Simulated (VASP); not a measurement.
# Mg64Si32O (a cell with a defect) in VASP: single point with PBEsol

Aim: the single point of Mg64Si32O (a cell with a defect) with PBEsol.

All numbers are computed with VASP 6.6.1; they aren't measurements. Logs are shortened: lines on timing, memory, paths and dates and some standing lists are left out, and cuts for length are marked.

## Step 1: The cell of the first run

The cell holds a defect, 97 atoms: a = 12.649 Å, b = 12.649 Å, c = 12.649 Å, α = 90.00°, β = 90.00°, γ = 90.00°.

## Step 2: Single point, PBEsol

Input file INCAR:

```
SYSTEM = Mg64Si32O
PREC = Accurate
ENCUT = 520
EDIFF = 1E-6
ISMEAR = -1
SIGMA = 0.05
LREAL = Auto
LASPH = .TRUE.
NELM = 80
ALGO = Normal
ISIF = 2
LWAVE = .FALSE.
LCHARG = .TRUE.
GGA = PS
LELF = .TRUE.
LVHAR = .TRUE.
NBANDS = 185
ISYM = 0
```

Input file KPOINTS:

```
Automatic mesh
0
Gamma
  1 1 1
  0.25 0.25 0.25
```

Input file POSCAR:

```
Mg64Si32O
1.0
   12.6494980000      0.0000000000      0.0000000000
    0.0000000000     12.6494980000      0.0000000000
    0.0000000000      0.0000000000     12.6494980000
Mg Si O
64 32 1
Direct
    0.3753640000      0.1243280000      0.1238640000
    0.3754400000      0.1280660000      0.6250040000
    0.3754410000      0.6255020000      0.1276380000
    0.3665760000      0.6270840000      0.6267160000
    0.8756220000      0.1260360000      0.1255460000
    0.8757380000      0.1262060000      0.6251500000
    0.8757470000      0.6255650000      0.1257630000
    0.8759400000      0.6265540000      0.6261260000
    0.1267310000      0.3755310000      0.1264980000
    0.1247550000      0.3760480000      0.6261790000
    0.1256110000      0.8761280000      0.1255060000
    0.1249160000      0.8775890000      0.6266440000
    0.6253700000      0.3751510000      0.1238270000
    0.6282030000      0.3729770000      0.6290350000
    0.6252370000      0.8751540000      0.1259430000
    0.6255820000      0.8761740000      0.6245370000
    0.1267160000      0.1269290000      0.3750750000
    0.1256260000      0.1259450000      0.8757120000
    0.1248120000      0.6265780000      0.3756480000
    0.1248830000      0.6271000000      0.8772080000
    0.6254000000      0.1242520000      0.3746730000
    0.6251870000      0.1264780000      0.8746810000
    0.6281710000      0.6296490000      0.3723930000
    0.6255720000      0.6249920000      0.8757450000
    0.1254110000      0.1257310000      0.1252800000
    0.1265280000      0.1267250000      0.6257370000
    0.1265170000      0.6261670000      0.1263010000
    0.1223400000      0.6267980000      0.6263780000
    0.6256530000      0.1246110000      0.1241160000
    0.6246190000      0.1256050000      0.6250080000
    0.6246220000      0.6254620000      0.1251140000
    0.6305920000      0.6270330000      0.6265520000
    0.3784090000      0.3783190000      0.3779280000
    0.3745110000      0.3763350000      0.8751960000
    0.3745390000      0.8755630000      0.3758460000
    0.3753100000      0.8753560000      0.8749260000
    0.8760110000      0.3762310000      0.3758070000
    0.8763840000      0.3762310000      0.8763580000
    0.8763940000      0.8767440000      0.3757820000
    0.8745620000      0.8763070000      0.8758800000
    0.3753680000      0.3751310000      0.1256550000
    0.3718710000      0.3836310000      0.6210490000
    0.3753810000      0.8755850000      0.1254170000
    0.3749760000      0.8766030000      0.6247310000
    0.8761270000      0.3756160000      0.1252760000
    0.8756340000      0.3760790000      0.6256700000
    0.8751620000      0.8754410000      0.1252260000
    0.8757410000      0.8769980000      0.6251900000
    0.3753620000      0.1260880000      0.3746720000
    0.3753920000      0.1259100000      0.8751100000
    0.3720950000      0.6213890000      0.3833350000
    0.3749380000      0.6252000000      0.8762530000
    0.8761490000      0.1257420000      0.3751560000
    0.8751430000      0.1256890000      0.8750300000
    0.8756040000      0.6260620000      0.3756840000
    0.8757550000      0.6256190000      0.8766000000
    0.1261890000      0.3760480000      0.3756240000
    0.1248010000      0.3753530000      0.8768300000
    0.1248040000      0.8771950000      0.3749320000
    0.1255530000      0.8762290000      0.8758070000
    0.6262430000      0.3689020000      0.3684850000
    0.6251660000      0.3759240000      0.8756770000
    0.6251950000      0.8761610000      0.3754360000
    0.6252390000      0.8745840000      0.8741530000
    0.0001590000      0.0008400000      0.0003910000
    0.0016290000      0.0025490000      0.5004480000
    0.0016160000      0.5008910000      0.0021480000
    0.0003730000      0.5009210000      0.5005040000
    0.5009170000      0.9993110000      0.9988040000
    0.4996540000      0.0012040000      0.5002940000
    0.4996470000      0.5007510000      0.0007780000
    0.5244100000      0.4976950000      0.4970050000
    0.2507040000      0.2504730000      0.0004850000
    0.2520530000      0.2520640000      0.5000540000
    0.2511020000      0.7511400000      0.0009130000
    0.2476350000      0.7533750000      0.5008200000
    0.7509030000      0.2507080000      0.9999180000
    0.7512960000      0.2502340000      0.4996870000
    0.7499420000      0.7505170000      0.0006440000
    0.7528850000      0.7529740000      0.5002390000
    0.2506740000      0.0009120000      0.2500400000
    0.2511210000      0.0013270000      0.7506960000
    0.2521210000      0.5005150000      0.2516860000
    0.2475350000      0.5012650000      0.7530420000
    0.7509320000      0.0003740000      0.2502300000
    0.7499110000      0.0010840000      0.7501090000
    0.7512360000      0.5001240000      0.2498650000
    0.7528960000      0.5006930000      0.7525470000
    0.0007700000      0.2510220000      0.2505470000
    0.0003970000      0.2507420000      0.7507290000
    0.0004040000      0.7511300000      0.2503120000
    0.9996510000      0.7520410000      0.7515960000
    0.4995020000      0.2480000000      0.2475570000
    0.4978090000      0.2534100000      0.7497470000
    0.4978550000      0.7503280000      0.2527980000
    0.4993130000      0.7479070000      0.7474830000
    0.3840140000      0.5130130000      0.5129930000
```

Potentials or basis: VASP PAW PBE potentials, release 64 (Mg, Si, O).

On the command line:

```bash
> cat potpaw_PBE.64/Mg/POTCAR potpaw_PBE.64/Si/POTCAR potpaw_PBE.64/O/POTCAR > POTCAR
> mpirun -np 1 vasp_std > vasp.out
```

OUTCAR:

```text
SYSTEM = Mg64Si32O
   PREC = Accurate
   ENCUT = 520
   EDIFF = 1E-6
   ISMEAR = -1
   LREAL = Auto
   LASPH = .TRUE.
   NELM = 80
   ISIF = 2
   GGA = PS
   ISYM = 0

 ion  position               nearest neighbor table
   1  0.375  0.124  0.124-  93 2.71  73 2.73  81 2.73  69 2.74  43 3.15  50 3.15  25 3.16  29 3.17
                            41 3.17  49 3.17
   2  0.375  0.128  0.625-  74 2.72  94 2.72  70 2.74  82 2.75  26 3.15  30 3.15  50 3.16  49 3.17
                            44 3.18  42 3.23
   3  0.375  0.626  0.128-  83 2.72  95 2.72  71 2.74  75 2.75  27 3.15  31 3.15  43 3.16  41 3.17
                            52 3.18  51 3.24
   4  0.367  0.627  0.627-  97 2.05  76 2.71  84 2.71  96 2.74  72 3.06  51 3.08  42 3.08  28 3.09
                            44 3.16  52 3.16  32 3.34
   5  0.876  0.126  0.126-  65 2.74  77 2.74  85 2.74  89 2.74  45 3.16  53 3.16  25 3.16  29 3.16
                            54 3.17  47 3.17
   6  0.876  0.126  0.625-  78 2.73  66 2.73  90 2.74  86 2.75  48 3.15  46 3.16  54 3.16  53 3.16
                            26 3.17  30 3.18
   7  0.876  0.626  0.126-  87 2.73  67 2.73  91 2.74  79 2.75  56 3.15  47 3.16  55 3.16  45 3.16
                            27 3.17  31 3.18
   8  0.876  0.627  0.626-  92 2.74  88 2.74  80 2.74  68 2.74  32 3.10  28 3.12  55 3.17  48 3.17
                            46 3.17  56 3.17
   9  0.127  0.376  0.126-  89 2.74  67 2.74  73 2.74  83 2.74  41 3.15  57 3.15  58 3.16  25 3.16
                            45 3.17  27 3.17
  10  0.125  0.376  0.626-  90 2.73  84 2.74  68 2.74  74 2.76  42 3.13  46 3.15  26 3.15  57 3.17
                            58 3.17  28 3.17
  11  0.126  0.876  0.126-  81 2.73  91 2.74  75 2.74  65 2.74  59 3.16  25 3.16  60 3.16  43 3.16
                            27 3.16  47 3.17
[... 164 lines left out ...]
  94  0.498  0.253  0.750-  14 2.71  34 2.71   2 2.72  50 2.74  62 2.74  22 2.77  30 2.77  42 2.81

  95  0.498  0.750  0.253-  23 2.71  35 2.71   3 2.72  43 2.74  63 2.74  15 2.77  31 2.77  51 2.81

  96  0.499  0.748  0.747-  32 2.73   4 2.74  44 2.74  52 2.75  24 2.76  16 2.76  36 2.77  64 2.77

  97  0.384  0.513  0.513-  72 1.80   4 2.05  42 2.14  51 2.14  33 2.41

IMPORTANT INFORMATION: All symmetrisations will be switched off!
NOSYMM: (Re-)initialisation of all symmetry stuff for point group C_1.

----------------------------------------------------------------------------------------

                                     Primitive cell

  volume of cell :    2024.0436

  direct lattice vectors                    reciprocal lattice vectors
    12.649498000  0.000000000  0.000000000     0.079054521  0.000000000  0.000000000
     0.000000000 12.649498000  0.000000000     0.000000000  0.079054521  0.000000000
     0.000000000  0.000000000 12.649498000     0.000000000  0.000000000  0.079054521

  length of vectors
    12.649498000 12.649498000 12.649498000     0.079054521  0.079054521  0.079054521

  position of ions in fractional coordinates (direct lattice)
     0.375364000  0.124328000  0.123864000
     0.375440000  0.128066000  0.625004000
     0.375441000  0.625502000  0.127638000
     0.366576000  0.627084000  0.626716000
     0.875622000  0.126036000  0.125546000
     0.875738000  0.126206000  0.625150000
[... 89 lines left out ...]
     0.499313000  0.747907000  0.747483000
     0.384014000  0.513013000  0.512993000

  ion indices of the primitive-cell ions
   primitive index   ion index
                 1           1
                 2           2
                 3           3
                 4           4
                 5           5
                 6           6
[... 89 lines left out ...]
                96          96
                97          97

----------------------------------------------------------------------------------------

 KPOINTS: Automatic mesh

Automatic generation of k-mesh.
   k-points           NKPTS =      4   k-points in BZ     NKDIM =      4   number of bands    NBANDS=    185
   number of dos      NEDOS =    301   number of ions     NIONS =     97
   total plane-waves  NPLWV = 884736
   dimension x,y,z NGX =    96 NGY =   96 NGZ =   96
   dimension x,y,z NGXF=   192 NGYF=  192 NGZF=  192
   ions per type =              64  32   1
   NGX,Y,Z   is equivalent  to a cutoff of  12.62, 12.62, 12.62 a.u.
   NGXF,Y,Z  is equivalent  to a cutoff of  25.23, 25.23, 25.23 a.u.
 SYSTEM =  Mg64Si32O
   PREC   = accura    normal or accurate (medium, high low for compatibility)
   ISTART =      0    job   : 0-new  1-cont  2-samecut
   ICHARG =      2    charge: 1-file 2-atom 10-const
   ISPIN  =      1    spin polarized calculation?
   LNONCOLLINEAR =      F non collinear calculations
   LSORBIT =      F    spin-orbit coupling
   LASPH  =      T    aspherical Exc in radial PAW
   ENCUT  =  520.0 eV  38.22 Ry    6.18 a.u.  23.52 23.52 23.52*2*pi/ulx,y,z
   NELM   =     80;   NELMIN=  2; NELMDL= -5     # of ELM steps
   EDIFF  = 0.1E-05   stopping-criterion for ELM
   LREAL  =      T    real-space projection
   EDIFFG = 0.1E-04   stopping-criterion for IOM
   NSW    =      0    number of steps for IOM
   IBRION =     -1    ionic relax: 0-MD 1-quasi-New 2-CG
   NFREE  =      0    steps in history (QN), initial steepest desc. (CG)
   ISIF   =      2    stress and relaxation
   ISYM   =      0    0-nonsym 1-usesym 2-fastsym
   POTIM  = 0.5000    time-step for ionic-motion
   TEBEG  =    0.0;   TEEND  =   0.0 temperature during run
   PSTRESS=    0.0 pullay stress
   NELECT =     262.0000    total number of electrons
   NUPDOWN=      -1.0000    fix difference up-down
   EMIN   =  10.00;   EMAX   =-10.00  energy-range for DOS
   EFERMI =   0.00;   METHOD = LEGACY
   ISMEAR =    -1;   SIGMA  =   0.05  broadening in eV -4-tet -1-fermi 0-gaus
   EFERMI_NEDOS =   21; number of points for ismear=-14 and -15
   IALGO  =     38    algorithm
   IMIX   =      4    mixing-type and parameters
     AMIX     =   0.40;   BMIX     =  1.00
     AMIX_MAG =   1.60;   BMIX_MAG =  1.00
  volume/ion in A,a.u.               =      20.87       140.81
  Fermi-wavevector in a.u.,A,eV,Ry     =   0.828137  1.564951  9.331014  0.685810
  Thomas-Fermi vector in A             =   1.940461
   LORBIT       =      0    0 simple, 1 ext, 2 COOP (PROOUT), +10 PAW based schemes
   GGA     = PS    functional components
   LHFCALC =     F    Hartree Fock is set to
   AEXX    =    0.0000 exact exchange contribution
   IVDW    =     0    specifies the selected vdW correction
   LEPSILON=     F    determine dielectric tensor
   LRPA    =     F    only Hartree local field effects (RPA)
 non-spin polarized calculation
  energy-cutoff  :      520.00
  volume of cell :     2024.04
 maximum number of plane-waves:     54486
 NGX is ok and might be reduce to    96

 number of electron     262.0000001 magnetization

 Free energy of the ion-electron system (eV)
  ---------------------------------------------------
  ext. energy  EPLUGINS =         0.00000000
  ---------------------------------------------------
  free energy    TOTEN  =      -317.80630603 eV

  energy without entropy =     -317.79457651  energy(sigma->0) =     -317.80044127

 E-fermi :   3.7577     XC(G=0):  -8.9371

 val. band max:        3.5244121668   @ k =  -0.2500   0.2500   0.2500
 cond. band min:       3.9846073214   @ k =  -0.2500   0.2500   0.2500
 fundamental gap:      0.4601951546
 Fermi energy:         3.7576637822

 k-point     1 :       0.2500    0.2500    0.2500
  band No.  band energies     occupation
      1     -16.3633      2.00000
      2      -5.3618      2.00000
      3      -5.0609      2.00000
      4      -5.0163      2.00000
      5      -4.9617      2.00000
      6      -4.7557      2.00000
[... 573 lines left out ...]
    142       4.9593      0.00000
    143       4.9969      0.00000
 [bands above 143 left out]

------------------------ aborting loop because EDIFF is reached ----------------------------------------

  FORCE on cell =-STRESS in cart. coord.  units (eV):
  Direction    XX          YY          ZZ          XY          YZ          ZX
  --------------------------------------------------------------------------------------
  -------------------------------------------------------------------------------------
  Total        2.4281017      0.9309752      0.9047721     -0.3410940      0.6071192     -0.3520325
  in kB        1.9220186      0.7369344      0.7161928     -0.2700006      0.4805789     -0.2786592
  external PRESSURE =       1.1250486 kB  Pullay stress =       0.0000000 kB

 VOLUME and BASIS-vectors are now :
 -----------------------------------------------------------------------------
  energy-cutoff  :      520.00
  volume of cell :     2024.04
      direct lattice vectors                 reciprocal lattice vectors
    12.649498000  0.000000000  0.000000000     0.079054521  0.000000000  0.000000000
     0.000000000 12.649498000  0.000000000     0.000000000  0.079054521  0.000000000
     0.000000000  0.000000000 12.649498000     0.000000000  0.000000000  0.079054521

 POSITION                                       TOTAL-FORCE (eV/Angst)
 -----------------------------------------------------------------------------------
      4.74817      1.57269      1.56682        -0.006511     -0.009094     -0.006789
      4.74913      1.61997      7.90599         0.007491     -0.006794      0.003103
      4.74914      7.91229      1.61456         0.007864      0.002128     -0.004662
      4.63700      7.93230      7.92764        -0.002905     -0.002940     -0.000408
     11.07618      1.59429      1.58809        -0.000640     -0.009227     -0.006642
     11.07765      1.59644      7.90783        -0.002341     -0.010675     -0.007990
[... 89 lines left out ...]
      6.31606      9.46065      9.45528        -0.018990      0.007374      0.007933
      4.85758      6.48936      6.48910        -0.024544     -0.157281     -0.165837
 -----------------------------------------------------------------------------------
    total drift:                               -0.025167     -0.039916     -0.021376

  FREE ENERGIE OF THE ION-ELECTRON SYSTEM (eV)
  ---------------------------------------------------
  free  energy   TOTEN  =      -317.8063060283 eV

  energy  without entropy=     -317.7945765137  energy(sigma->0) =     -317.80044127
```

Run time: 87 min. Hardware: 1 thread of Oxide Virtual Turin-like, shared host; peak memory 2.3 GiB.

What came out:

```
Free energy            : -317.8063 eV
Pressure               : 0.1 GPa
Largest force          : 0.230 eV/Å
Band gap on the k mesh : 0.46 eV
```

Forces on the atoms (eV/Å):
```
Mg  -0.007 -0.009 -0.007
Mg   0.007 -0.007  0.003
Mg   0.008  0.002 -0.005
Mg  -0.003 -0.003  0.000
Mg  -0.001 -0.009 -0.007
Mg  -0.002 -0.011 -0.008
Mg  -0.003 -0.008 -0.007
Mg   0.007 -0.008 -0.007
Mg  -0.016 -0.007 -0.013
Mg  -0.004  0.003 -0.003
Mg  -0.009 -0.006 -0.009
Mg  -0.002 -0.013 -0.019
Mg  -0.005  0.006 -0.008
Mg  -0.009 -0.019 -0.002
Mg  -0.023 -0.018 -0.001
Mg  -0.022 -0.005 -0.002
Mg  -0.017 -0.016 -0.007
Mg  -0.009 -0.010 -0.007
Mg  -0.004 -0.003  0.001
Mg  -0.001 -0.020 -0.014
Mg  -0.006 -0.008  0.007
Mg  -0.022 -0.004 -0.020
Mg  -0.011  0.000 -0.020
Mg  -0.020 -0.003 -0.007
Mg   0.001  0.006  0.007
Mg  -0.008 -0.002  0.006
Mg  -0.006  0.005  0.000
Mg   0.023  0.007  0.007
Mg   0.013 -0.005 -0.003
Mg  -0.001  0.023  0.009
Mg  -0.002  0.010  0.024
Mg  -0.025 -0.005 -0.003
Mg  -0.028 -0.014 -0.014
Mg  -0.013  0.007 -0.016
Mg  -0.014 -0.014  0.007
Mg   0.003 -0.016 -0.017
Mg  -0.014 -0.006 -0.006
Mg   0.006 -0.006 -0.003
Mg   0.006  0.000 -0.005
Mg   0.004 -0.011 -0.012
Mg   0.012  0.000  0.007
Mg   0.006  0.035  0.039
Mg   0.014  0.007  0.006
Mg   0.003 -0.007  0.000
Mg   0.005  0.011  0.015
Mg   0.011 -0.001 -0.008
Mg   0.012  0.007  0.007
Mg   0.023  0.015  0.006
Mg   0.012  0.003 -0.001
Mg   0.013  0.005  0.004
Mg   0.004  0.038  0.031
Mg   0.004 -0.001 -0.009
Mg   0.005  0.012  0.011
Mg   0.012  0.005  0.005
Mg   0.013 -0.008 -0.003
Mg   0.022  0.006  0.012
Mg  -0.001  0.010  0.009
Mg   0.012  0.017  0.001
Mg   0.014  0.003  0.017
Mg   0.003  0.009  0.007
Mg   0.023  0.007  0.009
Mg  -0.003  0.005  0.013
Mg  -0.004  0.014  0.004
Mg  -0.004  0.003  0.001
Si   0.000  0.005  0.004
Si   0.006  0.002  0.009
Si   0.007  0.009  0.003
Si   0.000  0.005  0.005
Si   0.003  0.004  0.004
Si   0.010 -0.002  0.003
Si   0.010  0.003 -0.002
Si   0.062  0.075  0.086
Si  -0.009  0.005  0.004
Si   0.002  0.032 -0.006
Si  -0.002  0.004  0.002
Si  -0.004  0.029  0.007
Si  -0.002  0.005  0.011
Si  -0.015  0.006  0.018
Si  -0.001  0.007  0.002
Si   0.009  0.008  0.003
Si  -0.007  0.004  0.004
Si  -0.002  0.003  0.004
Si   0.002 -0.007  0.032
Si  -0.004  0.007  0.029
Si  -0.001  0.011  0.003
Si  -0.001  0.002  0.006
Si  -0.014  0.019  0.004
Si   0.008  0.003  0.009
Si  -0.009 -0.005 -0.005
Si  -0.004 -0.013 -0.013
Si  -0.005 -0.013 -0.013
Si  -0.009 -0.006 -0.006
Si  -0.033  0.021  0.021
Si   0.032 -0.044 -0.031
Si   0.032 -0.030 -0.042
Si  -0.019  0.007  0.008
O   -0.025 -0.157 -0.166
```

Levels at points of the mesh, in eV from the valence-band top:
| k point | band 128 | band 129 | band 130 | band 131 | band 132 | band 133 | band 134 | band 135 |
| --- | --- | --- | --- | --- | --- | --- | --- | --- |
| (0.25, 0.25, 0.25) | -0.28 | -0.24 | -0.08 | -0.02 | 0.48 | 0.60 | 0.61 | 0.92 |

Caveat: the PAW data sets were made with another functional, which shifts forces and pressure a little.
